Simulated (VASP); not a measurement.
# SnOs in VASP: further runs

The runs below take SnOs through single point, relaxation of cell and atoms, with PBE.

Everything below comes from runs of VASP 6.6.1. Logs are shortened: lines on timing, memory, paths and dates and some standing lists are left out, and cuts for length are marked.

## 1. The cell of the first run

Symmetry: P4/mmm, No. 123, tetragonal system. Conventional cell: a = 3.267 Å, b = 3.267 Å, c = 3.232 Å, α = 90.00°, β = 90.00°, γ = 90.00°. Sn (site symmetry 4/mmm) has 8 Os at 2.82 Å and 6 Sn at 3.23 to 3.27 Å within 3.7 Å. Within 3.7 Å of Os (site symmetry 4/mmm) lie 8 Sn at 2.82 Å and 6 Os at 3.23 to 3.27 Å.

## 2. Single point, PBE

Input file INCAR:

```
ALGO = Normal
EDIFF = 1E-6
ENCUT = 600
GGA = PE
GGA_COMPAT = False
ISIF = 2
ISMEAR = 0
LASPH = True
LCHARG = True
LELF = True
LREAL = False
LVHAR = True
LWAVE = False
NBANDS = 18
NELM = 120
PREC = Accurate
SIGMA = 0.1
```

Input file KPOINTS:

```
k-points
0
Gamma
  6 6 4
```

Input file POSCAR:

```
SnOs
1.0
    3.2665116801      0.0000000000      0.0000000000
    0.0000000000      3.2665116801      0.0000000000
    0.0000000000      0.0000000000      3.2324557027
Sn Os
1 1
Direct
    0.5000000000      0.5000000000      0.5000000000
    0.0000000000      0.0000000000      0.0000000000
```

Potentials or basis: VASP PAW PBE potentials, release 64 (Sn_d, Os).

The run is started by

```
> cat potpaw_PBE.64/Sn_d/POTCAR potpaw_PBE.64/Os/POTCAR > POTCAR
> mpirun -np 1 vasp_std > vasp.out
```

OUTCAR:

```text
EDIFF = 1E-6
   ENCUT = 600
   GGA = PE
   ISIF = 2
   ISMEAR = 0
   LASPH = True
   LREAL = False
   NELM = 120
   PREC = Accurate

 ion  position               nearest neighbor table
   1  0.500  0.500  0.500-   2 2.82   2 2.82   2 2.82   2 2.82   2 2.82   2 2.82   2 2.82   2 2.82

   2  0.000  0.000  0.000-   1 2.82   1 2.82   1 2.82   1 2.82   1 2.82   1 2.82   1 2.82   1 2.82

  LATTYP: Found a simple tetragonal cell.
 ALAT       =     3.2665116801
 C/A-ratio  =     0.9895742061

  Lattice vectors:

 A1 = (   3.2665116801,   0.0000000000,   0.0000000000)
 A2 = (   0.0000000000,   3.2665116801,   0.0000000000)
 A3 = (   0.0000000000,   0.0000000000,   3.2324557027)

Analysis of symmetry for initial positions (statically):
=====================================================================
 Subroutine PRICEL returns:
 Original cell was already a primitive cell.

 Routine SETGRP: Setting up the symmetry group for a
 simple tetragonal supercell.

 Subroutine GETGRP returns: Found 16 space group operations
 (whereof 16 operations were pure point group operations)
 out of a pool of 16 trial point group operations.

The static configuration has the point symmetry D_4h.

Analysis of symmetry for dynamics (positions and initial velocities):
=====================================================================
 Subroutine PRICEL returns:
 Original cell was already a primitive cell.

 Routine SETGRP: Setting up the symmetry group for a
 simple tetragonal supercell.

 Subroutine GETGRP returns: Found 16 space group operations
 (whereof 16 operations were pure point group operations)
 out of a pool of 16 trial point group operations.

The dynamic configuration has the point symmetry D_4h.

 Subroutine INISYM returns: Found 16 space group operations
 (whereof 16 operations are pure point group operations),
 and found     1 'primitive' translations

----------------------------------------------------------------------------------------

                                     Primitive cell

  volume of cell :      34.4906

  direct lattice vectors                    reciprocal lattice vectors
     3.266511680  0.000000000  0.000000000     0.306136974  0.000000000  0.000000000
     0.000000000  3.266511680  0.000000000     0.000000000  0.306136974  0.000000000
     0.000000000  0.000000000  3.232455703     0.000000000  0.000000000  0.309362321

  length of vectors
     3.266511680  3.266511680  3.232455703     0.306136974  0.306136974  0.309362321

  position of ions in fractional coordinates (direct lattice)
     0.500000000  0.500000000  0.500000000
     0.000000000  0.000000000  0.000000000

  ion indices of the primitive-cell ions
   primitive index   ion index
                 1           1
                 2           2

----------------------------------------------------------------------------------------

 KPOINTS: k-points

Automatic generation of k-mesh.
 Grid dimensions read from file:
 generate k-points for:    6    6    4

 Generating k-lattice:

  Cartesian coordinates                     Fractional coordinates (reciprocal lattice)
     0.051022829  0.000000000  0.000000000     0.166666667  0.000000000  0.000000000
     0.000000000  0.051022829  0.000000000     0.000000000  0.166666667  0.000000000
     0.000000000  0.000000000  0.077340580     0.000000000  0.000000000  0.250000000

  Length of vectors
     0.051022829  0.051022829  0.077340580

  Shift w.r.t. Gamma in fractional coordinates (k-lattice)
     0.000000000  0.000000000  0.000000000

 Subroutine IBZKPT returns following result:
 ===========================================

 Found     30 irreducible k-points:

 Following reciprocal coordinates:
            Coordinates               Weight
  0.000000  0.000000  0.000000      1.000000
  0.166667  0.000000  0.000000      4.000000
  0.333333  0.000000  0.000000      4.000000
  0.500000  0.000000  0.000000      2.000000
  0.166667  0.166667  0.000000      4.000000
  0.333333  0.166667  0.000000      8.000000
[... 16 lines left out ...]
  0.333333  0.000000  0.500000      4.000000
  0.500000  0.000000  0.500000      2.000000
 [... further k-points ...]
   k-points           NKPTS =     30   k-points in BZ     NKDIM =     30   number of bands    NBANDS=     18
   number of dos      NEDOS =    301   number of ions     NIONS =      2
   total plane-waves  NPLWV =  21952
   dimension x,y,z NGX =    28 NGY =   28 NGZ =   28
   dimension x,y,z NGXF=    56 NGYF=   56 NGZF=   56
   ions per type =               1   1
   NGX,Y,Z   is equivalent  to a cutoff of  14.25, 14.25, 14.40 a.u.
   NGXF,Y,Z  is equivalent  to a cutoff of  28.50, 28.50, 28.80 a.u.
 SYSTEM =  unknown system
   PREC   = accura    normal or accurate (medium, high low for compatibility)
   ISTART =      0    job   : 0-new  1-cont  2-samecut
   ICHARG =      2    charge: 1-file 2-atom 10-const
   ISPIN  =      1    spin polarized calculation?
   LNONCOLLINEAR =      F non collinear calculations
   LSORBIT =      F    spin-orbit coupling
   LASPH  =      T    aspherical Exc in radial PAW
   ENCUT  =  600.0 eV  44.10 Ry    6.64 a.u.   6.52  6.52  6.46*2*pi/ulx,y,z
   NELM   =    120;   NELMIN=  2; NELMDL= -5     # of ELM steps
   EDIFF  = 0.1E-05   stopping-criterion for ELM
   LREAL  =      F    real-space projection
   EDIFFG = 0.1E-04   stopping-criterion for IOM
   NSW    =      0    number of steps for IOM
   IBRION =     -1    ionic relax: 0-MD 1-quasi-New 2-CG
   NFREE  =      0    steps in history (QN), initial steepest desc. (CG)
   ISIF   =      2    stress and relaxation
   ISYM   =      2    0-nonsym 1-usesym 2-fastsym
   POTIM  = 0.5000    time-step for ionic-motion
   TEBEG  =    0.0;   TEEND  =   0.0 temperature during run
   PSTRESS=    0.0 pullay stress
   NELECT =      22.0000    total number of electrons
   NUPDOWN=      -1.0000    fix difference up-down
   EMIN   =  10.00;   EMAX   =-10.00  energy-range for DOS
   EFERMI =   0.00;   METHOD = LEGACY
   ISMEAR =     0;   SIGMA  =   0.10  broadening in eV -4-tet -1-fermi 0-gaus
   EFERMI_NEDOS =   21; number of points for ismear=-14 and -15
   IALGO  =     38    algorithm
   IMIX   =      4    mixing-type and parameters
     AMIX     =   0.40;   BMIX     =  1.00
     AMIX_MAG =   1.60;   BMIX_MAG =  1.00
  volume/ion in A,a.u.               =      17.25       116.38
  Fermi-wavevector in a.u.,A,eV,Ry     =   1.409231  2.663060 27.020229  1.985931
  Thomas-Fermi vector in A             =   2.531308
   LORBIT       =      0    0 simple, 1 ext, 2 COOP (PROOUT), +10 PAW based schemes
   GGA     = PE    functional components
   LHFCALC =     F    Hartree Fock is set to
   AEXX    =    0.0000 exact exchange contribution
   IVDW    =     0    specifies the selected vdW correction
   LEPSILON=     F    determine dielectric tensor
   LRPA    =     F    only Hartree local field effects (RPA)
 non-spin polarized calculation
 Gauss-broadening in eV      SIGMA  =   0.10
  energy-cutoff  :      600.00
  volume of cell :       34.49
 maximum number of plane-waves:      1189
 NGX is ok and might be reduce to    28

 number of electron      21.9999994 magnetization

 Free energy of the ion-electron system (eV)
  ---------------------------------------------------
  ext. energy  EPLUGINS =         0.00000000
  ---------------------------------------------------
  free energy    TOTEN  =       -14.21188579 eV

  energy without entropy =      -14.20979901  energy(sigma->0) =      -14.21084240

 E-fermi :  11.0201     XC(G=0): -12.7453

 val. band max:       10.8120485693   @ k =   0.0000   0.0000   0.2500
 cond. band min:      11.0288408993   @ k =   0.5000   0.5000   0.2500
 fundamental gap:      0.2167923300
 Fermi energy:        11.0200830934

 k-point     1 :       0.0000    0.0000    0.0000
  band No.  band energies     occupation
      1     -11.1014      2.00000
      2     -11.0924      2.00000
      3     -10.8873      2.00000
      4     -10.8782      2.00000
      5     -10.8782      2.00000
      6      -1.8447      2.00000
[... 10 lines left out ...]
     17      21.4778      0.00000
     18      25.0544      0.00000

 k-point     2 :       0.1667    0.0000    0.0000
  band No.  band energies     occupation
      1     -11.0940      2.00000
      2     -11.0428      2.00000
      3     -10.9000      2.00000
      4     -10.8909      2.00000
      5     -10.8746      2.00000
      6      -1.3768      2.00000
[... 10 lines left out ...]
     17      22.9969      0.00000
     18      25.3036      0.00000

 k-point     3 :       0.3333    0.0000    0.0000
  band No.  band energies     occupation
      1     -11.0828      2.00000
      2     -10.9395      2.00000
      3     -10.9254      2.00000
      4     -10.9163      2.00000
      5     -10.8676      2.00000
      6      -0.0208      2.00000
[... 10 lines left out ...]
     17      22.9395      0.00000
     18      23.1802      0.00000

 k-point     4 :       0.5000    0.0000    0.0000
  band No.  band energies     occupation
      1     -11.0772      2.00000
      2     -10.9380      2.00000
      3     -10.9289      2.00000
      4     -10.8875      2.00000
      5     -10.8641      2.00000
      6       1.6895      2.00000
[... 375 lines left out ...]
      4     -10.8934      2.00000
      5     -10.8562      2.00000
      6       1.9121      2.00000
[... 10 lines left out ...]
     17      21.0798      0.00000
     18      23.1473      0.00000

 k-point    23 :       0.3333    0.0000    0.5000
  band No.  band energies     occupation
      1     -11.0272      2.00000
      2     -10.9918      2.00000
      3     -10.9512      2.00000
      4     -10.9360      2.00000
      5     -10.7944      2.00000
      6       2.2194      2.00000
[... 10 lines left out ...]
     17      21.7864      0.00000
     18      23.1196      0.00000

 k-point    24 :       0.5000    0.0000    0.5000
  band No.  band energies     occupation
      1     -11.0567      2.00000
      2     -10.9785      2.00000
      3     -10.9571      2.00000
      4     -10.9562      2.00000
      5     -10.7542      2.00000
      6       2.4207      2.00000
[... 10 lines left out ...]
     17      20.6298      0.00000
     18      24.5575      0.00000

 [... further k-points ...]

------------------------ aborting loop because EDIFF is reached ----------------------------------------

  FORCE on cell =-STRESS in cart. coord.  units (eV):
  Direction    XX          YY          ZZ          XY          YZ          ZX
  --------------------------------------------------------------------------------------
  -------------------------------------------------------------------------------------
  Total        0.0364840      0.0364840      0.0650549      0.0000000      0.0000000      0.0000000
  in kB        1.6947741      1.6947741      3.0219667      0.0000000      0.0000000      0.0000000
  external PRESSURE =       2.1371716 kB  Pullay stress =       0.0000000 kB

 VOLUME and BASIS-vectors are now :
 -----------------------------------------------------------------------------
  energy-cutoff  :      600.00
  volume of cell :       34.49
      direct lattice vectors                 reciprocal lattice vectors
     3.266511680  0.000000000  0.000000000     0.306136974  0.000000000  0.000000000
     0.000000000  3.266511680  0.000000000     0.000000000  0.306136974  0.000000000
     0.000000000  0.000000000  3.232455703     0.000000000  0.000000000  0.309362321

 POSITION                                       TOTAL-FORCE (eV/Angst)
 -----------------------------------------------------------------------------------
      1.63326      1.63326      1.61623         0.000000      0.000000      0.000000
      0.00000      0.00000      0.00000         0.000000      0.000000      0.000000
 -----------------------------------------------------------------------------------
    total drift:                                0.000000      0.000000      0.000000

  FREE ENERGIE OF THE ION-ELECTRON SYSTEM (eV)
  ---------------------------------------------------
  free  energy   TOTEN  =       -14.2118857924 eV

  energy  without entropy=      -14.2097990087  energy(sigma->0) =      -14.21084240
```

Run time: 43 s. Hardware: 1 thread of Intel Xeon 8481C, shared host; peak memory 0.17 GiB.

Results:

```
Free energy            : -14.2119 eV
Pressure               : 0.2 GPa
Band gap on the k mesh : zero (bands 11 and 12 overlap by 0.53 eV)
```

Stress tensor (GPa, compression positive):
```
0.17 0.00 0.00
0.00 0.17 0.00
0.00 0.00 0.30
```

Levels at points of the mesh, in eV from the Fermi level:
```tsv
k point	band 7	band 8	band 9	band 10	band 11	band 12	band 13	band 14	band 15	band 16
(0.00, 0.00, 0.00)	-4.14	-4.10	-0.98	-0.94	-0.94	1.92	1.92	2.21	6.40	10.44
(0.50, 0.00, 0.00)	-8.31	-3.86	-3.16	-3.04	-0.98	0.26	7.24	8.58	8.73	8.80
(0.50, 0.50, 0.00)	-4.31	-4.31	-4.30	-1.93	-1.93	0.17	1.78	2.25	6.35	9.77
(0.00, 0.00, 0.50)	-8.26	-3.80	-3.17	-3.17	-1.01	0.40	7.21	8.62	8.62	8.68
(0.50, 0.00, 0.50)	-4.29	-4.24	-4.18	-2.03	-1.98	0.21	1.92	2.22	6.14	9.61
(0.50, 0.50, 0.50)	-6.13	-6.11	-3.82	0.27	0.31	2.27	2.30	2.30	3.71	5.44
```

Caveat: the k points lie up to 0.49 Å⁻¹ apart, too coarse for converged energies and pressures of a metal; spin-orbit coupling is left out, which moves the levels of the heavy elements.

## 3. Relaxation of cell and atoms, PBE

This run uses another cell than the first one, of 20.04 Å³/atom.

Input file INCAR:

```
  PREC = Accurate
  ENCUT = 600
  EDIFF = 1E-7
  ISMEAR = 0
  SIGMA = 0.1
  LREAL = False
  LASPH = True
  NELM = 120
  ALGO = Normal
  ISIF = 3
  LWAVE = False
  LCHARG = False
  GGA = PE
  IBRION = 2
  NSW = 90
  EDIFFG = -0.04
  GGA_COMPAT = False
  NELMIN = 4
```

Input file KPOINTS:

```
regular mesh
0
Gamma
  6 6 6
```

Input file POSCAR:

```
SnOs
1.0
    3.4222284267      0.0000000000      0.0000000000
    0.0000000000      3.4222284267      0.0000000000
    0.0000000000      0.0000000000      3.4222284267
Sn Os
1 1
Direct
    0.0000000000      0.0000000000      0.0000000000
    0.5000000000      0.5000000000      0.5000000000
```

Potentials or basis: VASP PAW PBE potentials, release 64 (Sn_d, Os).

The run is started by

```
> cat potpaw_PBE.64/Sn_d/POTCAR potpaw_PBE.64/Os/POTCAR > POTCAR
> mpirun -np 1 vasp_std > vasp.out
```

OUTCAR:

```text
PREC = Accurate
   ENCUT = 600
   EDIFF = 1E-7
   ISMEAR = 0
   LREAL = False
   LASPH = True
   NELM = 120
   ISIF = 3
   GGA = PE
   IBRION = 2
   NSW = 90
   EDIFFG = -0.04
   NELMIN = 4

 ion  position               nearest neighbor table
   1  0.000  0.000  0.000-   2 2.96   2 2.96   2 2.96   2 2.96   2 2.96   2 2.96   2 2.96   2 2.96

   2  0.500  0.500  0.500-   1 2.96   1 2.96   1 2.96   1 2.96   1 2.96   1 2.96   1 2.96   1 2.96

  LATTYP: Found a simple cubic cell.
 ALAT       =     3.4222284267

  Lattice vectors:

 A1 = (   3.4222284267,   0.0000000000,   0.0000000000)
 A2 = (   0.0000000000,   3.4222284267,   0.0000000000)
 A3 = (   0.0000000000,   0.0000000000,   3.4222284267)

Analysis of symmetry for initial positions (statically):
=====================================================================
 Subroutine PRICEL returns:
 Original cell was already a primitive cell.
[... 187 lines left out ...]
     10       7.9998      2.00000
     11       7.9998      2.00000
     12      10.7384      0.00000
     13      10.7384      0.00000
     14      10.7384      0.00000
[... 484 lines left out ...]
--------------------------------------- Ionic step        5  -------------------------------------------

 number of electron      21.9999993 magnetization

 Free energy of the ion-electron system (eV)
  ---------------------------------------------------
  ext. energy  EPLUGINS =         0.00000000
  ---------------------------------------------------
  free energy    TOTEN  =       -14.26601100 eV

  energy without entropy =      -14.26321834  energy(sigma->0) =      -14.26461467

 E-fermi :  11.0340     XC(G=0): -12.7333

 val. band max:       10.7964697807   @ k =   0.3333   0.0000   0.0000
 cond. band min:      11.1341620277   @ k =   0.3333   0.3333   0.3333
 fundamental gap:      0.3376922471
 Fermi energy:        11.0340252742

 k-point     1 :       0.0000    0.0000    0.0000
  band No.  band energies     occupation
      1     -11.1035      2.00000
      2     -11.1035      2.00000
      3     -10.8893      2.00000
      4     -10.8893      2.00000
      5     -10.8893      2.00000
      6      -1.8535      2.00000
      7       6.8778      2.00000
      8       6.8778      2.00000
      9      10.0330      2.00000
     10      10.0331      2.00000
     11      10.0331      2.00000
     12      13.0097      0.00000
     13      13.0097      0.00000
     14      13.0097      0.00000
[... 370 lines left out ...]
  FREE ENERGIE OF THE ION-ELECTRON SYSTEM (eV)
  ---------------------------------------------------
  free  energy   TOTEN  =       -14.2660110010 eV

  energy  without entropy=      -14.2632183450  energy(sigma->0) =      -14.26461467

 reached required accuracy - stopping structural energy minimisation
```

Wall time 1.7 min (1 thread of Intel Xeon (Emerald Rapids), shared host); peak memory 0.18 GiB.

Results:

```yaml
Free_energy: -14.2660 eV
Relaxed_volume: 17.28 Å³/atom
Relaxed_cell: a = 3.257 Å, b = 3.257 Å, c = 3.257 Å, α = 90.00°, β = 90.00°, γ = 90.00°
Space_group_after_relaxing_to_0.1_Å: Pm-3m (No. 221)
Pressure_after_relaxing: 0.0 GPa
Band_gap_on_the_k_mesh: zero (bands 11 and 12 overlap by 0.48 eV)
```

Final structure:
```
Sn Os
1.0
     3.25720    0.00000    0.00000
     0.00000    3.25720    0.00000
     0.00000    0.00000    3.25720
Sn Os
1 1
Direct
  0.00000 0.00000 0.00000
  0.50000 0.50000 0.50000
```

Levels at points of the mesh, in eV from the Fermi level:
```csv
k point,band 9,band 10,band 11,band 12,band 13,band 14
"(0.00, 0.00, 0.00)",-1.00,-1.00,-1.00,1.98,1.98,1.98
"(0.50, 0.00, 0.00)",-3.16,-3.16,-1.04,0.26,7.20,8.58
"(0.50, 0.50, 0.00)",-4.26,-2.02,-2.02,0.15,1.82,2.18
"(0.50, 0.50, 0.50)",-3.86,0.24,0.24,2.25,2.25,2.25
```

Caveat: spin-orbit coupling is left out, which moves the levels of the heavy elements.

(Part 1 of 2 ends here.)

The gap in the log of VASP goes by the Fermi energy; the results here count the filled bands.